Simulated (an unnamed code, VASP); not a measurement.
# GaP in VASP and in the unnamed code

Contents of POSCAR:

```
GaP
1.0
    0.0210944430      2.7193394430      2.6982450000
    2.7193394430      0.0210944430      2.6982450000
    2.7404338859      2.7404338859     -0.0000000001
Ga P
1 1
Direct
    0.0010966775      0.0010966775     -0.0010966775
    0.2489033225      0.2489033225      0.2510966775
```

The input INCAR.step1:

```
SYSTEM = GaP
ALGO = Normal
EDIFF = 1E-5
ENCUT = 550
GGA = PE
GGA_COMPAT = .FALSE.
ISMEAR = 0
LASPH = .TRUE.
LCHARG = .FALSE.
LREAL = .FALSE.
LWAVE = .TRUE.
NBANDS = 16
NELM = 120
PREC = Accurate
SIGMA = 0.01
```

The input INCAR.step2:

```
SYSTEM = GaP
ALGO = Normal
EDIFF = 1E-6
ENCUT = 550
GGA_COMPAT = .FALSE.
ISIF = 2
ISMEAR = 0
ISTART = 1
LASPH = .TRUE.
LCHARG = .FALSE.
LMIXTAU = .TRUE.
LREAL = .FALSE.
LWAVE = .FALSE.
METAGGA = R2SCAN
NBANDS = 16
NELM = 120
PREC = Accurate
SIGMA = 0.01
```

Contents of KPOINTS:

```
k-points
0
G
  8 8 8
  0 0 0
```

Input for the unnamed code:

```yaml
crystal:
  lattice:
    - [0.021094443, 2.719339443, 2.698245]
    - [2.719339443, 0.021094443, 2.698245]
    - [2.7404338859, 2.7404338859, -1.0e-10]
  atoms:
    - { symbol: Ga, position: [0.0010966775, 0.0010966775, -0.0010966775] }
    - { symbol: P, position: [0.2489033225, 0.2489033225, 0.2510966775] }
basis:
  ecutwfc: 500
kpoints:
  mp_grid: { grid: [8, 8, 8] }
  band_path:
    path:
      - [0.0, 0.0, 0.0]
      - [0.0, 0.0, 0.0]
      - [0.0, 0.0, 0.0]
      - [0.0, 0.0, 0.0]
      - [0.0, 0.0, 0.0]
      - [0.0, 0.0, 0.0]
      - [0.0, 0.0, 0.0]
      - [0.0, 0.0, 0.0]
      - [0.0, 0.0, 0.0]
      - [0.0, 0.0, 0.0]
      - [0.0, 0.0, 0.0]
      - [0.0, 0.0, 0.0]
      - [0.0, 0.0, 0.0]
      - [0.0, 0.0, 0.0]
      - [0.0, 0.0, 0.0]
      - [0.0, 0.0, 0.0]
      - [0.0, 0.0, 0.0]
      - [0.0, 0.0, 0.0]
      - [0.0, 0.0, 0.0]
      - [0.0, 0.0, 0.0]
      - [0.0, 0.0, 0.0]
      - [0.0, 0.0, 0.0]
      - [0.0, 0.0, 0.0]
      - [0.0, 0.0, 0.0]
      - [0.0, 0.0, 0.0]
      - [0.0, 0.0, 0.0]
      - [0.3, 0.3, 0.0]
      - [0.3166666667, 0.3166666667, 0.0]
      - [0.3333333333, 0.3333333333, 0.0]
      - [0.35, 0.35, 0.0]
      - [0.3666666667, 0.3666666667, 0.0]
      - [0.3833333333, 0.3833333333, 0.0]
      - [0.4, 0.4, 0.0]
      - [0.4166666667, 0.4166666667, 0.0]
      - [0.4333333333, 0.4333333333, 0.0]
      - [0.45, 0.45, 0.0]
      - [0.4666666667, 0.4666666667, 0.0]
      - [0.4833333333, 0.4833333333, 0.0]
      - [0.5, 0.5, 0.0]
      - [0.0, 0.3, 0.3]
      - [0.0, 0.3166666667, 0.3166666667]
      - [0.0, 0.3333333333, 0.3333333333]
      - [0.0, 0.35, 0.35]
      - [0.0, 0.3666666667, 0.3666666667]
      - [0.0, 0.3833333333, 0.3833333333]
      - [0.0, 0.4, 0.4]
      - [0.0, 0.4166666667, 0.4166666667]
      - [0.0, 0.4333333333, 0.4333333333]
      - [0.0, 0.45, 0.45]
      - [0.0, 0.4666666667, 0.4666666667]
      - [0.0, 0.4833333333, 0.4833333333]
      - [0.0, 0.5, 0.5]
      - [0.5, 0.5, 0.5]
      - [0.5, 0.5, 0.5]
      - [0.5, 0.5, 0.5]
      - [0.5, 0.5, 0.5]
      - [0.5, 0.5, 0.5]
      - [0.5, 0.5, 0.5]
      - [0.5, 0.5, 0.5]
      - [0.5, 0.5, 0.5]
      - [0.5, 0.5, 0.5]
      - [0.5, 0.5, 0.5]
      - [0.5, 0.5, 0.5]
      - [0.5, 0.5, 0.5]
      - [0.5, 0.5, 0.5]
      - [0.0, 0.0, 0.5]
      - [0.0, 0.0, 0.5]
      - [0.0, 0.0, 0.5]
      - [0.0, 0.0, 0.5]
      - [0.0, 0.0, 0.5]
      - [0.0, 0.0, 0.5]
      - [0.0, 0.0, 0.5]
      - [0.0, 0.0, 0.5]
      - [0.0, 0.0, 0.5]
      - [0.0, 0.0, 0.5]
      - [0.0, 0.0, 0.5]
      - [0.0, 0.0, 0.5]
      - [0.0, 0.0, 0.5]
    npoints: 1
hamiltonian:
  xc: r2scan
scf:
  occupations: { method: fixed }
  n_extra_bands: 5
output:
  eigenvalues: true
```

Alike in both runs: task single point; functional r2SCAN; k mesh 8 × 8 × 8; no spin polarisation.

|  | VASP | unnamed code |
| --- | --- | --- |
| version | VASP 6.6.1 | unnamed code |
| potentials or method | VASP PAW PBE potentials, release 64 (Ga_d, P), cutoff 550 eV | scalar-relativistic, plane waves, PAW |
| occupations | gaussian, width 0.01 eV | fixed |
| valence electrons in the cell | 18 | 18 |

The unnamed code gave:

```
gap on the k mesh at the Fermi level (eV) : 1.72
least direct gap on the mesh (eV)         : 2.43
```

Task: What did VASP give for the same quantities?

Result: gap on the k mesh at the Fermi level (eV): 1.73; least direct gap on the mesh (eV): 2.41.

VASP's potentials were made for PBE, not for r2SCAN.

Run times:

- unnamed code: 3.3 s of wall time on 4 threads of an AMD EPYC 7R13 (Zen 3), started by `dft run input.yaml --threads 4 --pin off --max-ram 8192MiB --backend cpu --events-out ev --progress --plain --runs-dir out`.

Each time is that of a single run on a host shared with other jobs, which can slow it. A run may also have computed things that aren't shown. The unnamed code was a development build. These times show the scale of the cost.
